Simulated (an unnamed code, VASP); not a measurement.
## Ge: VASP beside the unnamed code

```xyz
1
Lattice="1.3971 -2.6005 -0.0488 1.3971 2.6005 0.0488 0.0000 0.0506 2.6982" Properties=species:S:1:pos:R:3 pbc="T T T"
Ge    1.3971    0.0000    0.0000
```

Change from the starting cell: strain +0.0375 x Voigt [0, 0, 0, 1, 0, 0], atoms carried along.

Alike in both runs: task single point; functional PBEsol; k mesh 20 × 20 × 18; occupations gaussian, width 0.15 eV; no spin polarisation.

|  | VASP | unnamed code |
| --- | --- | --- |
| version | VASP 6.6.1 | unnamed code |
| potentials or method | VASP PAW PBE potentials, release 64 (Ge_d) | scalar-relativistic, plane waves, PAW |
| plane-wave cutoff (eV) | 520 | 420 |
| valence electrons in the cell | 14 | 14 |

```csv
,VASP,unnamed code,unnamed code less VASP
gap on the k mesh at the Fermi level (eV),none,none,-
pressure (GPa),-4.2,-4.1,+0.11
"traceless stress, the component that is largest in VASP (GPa)",-1.18,-1.17,+0.003
```

VASP's potentials were made for PBE, not for PBEsol. A gap of «none» marks a metal or a gap that the smearing closes. With one functional, cell and mesh, what is left measures potentials, basis and numerics.

Cost of the runs:

- unnamed code: 47 s of wall time on 1 thread of an Intel Xeon at 2.5 GHz (Skylake/Cascade Lake), started by `dft run input.yaml --threads 1 --pin off --max-ram 2560MiB --backend cpu --events-out ev --progress --plain --runs-dir out`.

Each run was timed once on a host shared with other jobs, which can slow it. A run may also have computed things that aren't shown. The unnamed code was a development build. These times show the scale of the cost.
